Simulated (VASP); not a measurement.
Runs of VASP 6.6.1 on GaAs. The structure is that of space group F-43m (No. 216), or close to it. The cells are those of the table. 

```tsv
level	cell	cutoff (eV)	smearing	gap on the mesh (eV)	pressure (GPa)
r2SCAN	a = 4.036 Å, angles 59.5°, 2 atoms	550	gaussian 0.01 eV	0.82	(a)
r2SCAN	a = 3.995, b = 3.995, c = 3.983 Å, angles 60.1, 60.1, 59.8°, 2 atoms	520	gaussian 0.01 eV	1.02	1.0
r2SCAN	a = 4.003, b = 4.003, c = 3.957 Å, angles 60.4, 60.4, 59.2°, 2 atoms	520	gaussian 0.01 eV	1.01	1.2
PBE	a = 4.003, b = 4.003, c = 3.957 Å, angles 60.4, 60.4, 59.2°, 2 atoms	500	fermi-dirac 0.02 eV	0.53	(b)
PBE	a = 4.036 Å, angles 59.5°, 2 atoms	500	fermi-dirac 0.02 eV	0.36	2.1
PBE	a = 3.995, b = 3.995, c = 3.983 Å, angles 60.1, 60.1, 59.8°, 2 atoms	520	fermi-dirac 0.02 eV	0.55	3.8
```

Alike in all rows: task single point; potentials or basis VASP PAW PBE potentials, release 64 (Ga_d, As); no spin polarisation; k mesh 8 × 8 × 8.

Q: Fill in the values left out.

A: (a) -0.7; (b) 4.0.

Caveats: the PAW data sets were made with another functional, which shifts forces and pressure a little (some runs).

A k mesh can miss the band edges, and the runs leave out spin-orbit coupling on As, Ga.

Wall times with 2 atoms in the input: PBE single point (3 runs), 26 to 40 s each; r2SCAN single point (3 runs), 1.9 to 2 min each. They ran on one MPI rank of Intel Xeon 6975P-C (Granite Rapids) or Intel Xeon Platinum 8259CL (Skylake/Cascade Lake). The times give a sense of scale, and aren't a controlled comparison. The hosts were shared, so the times are rough.
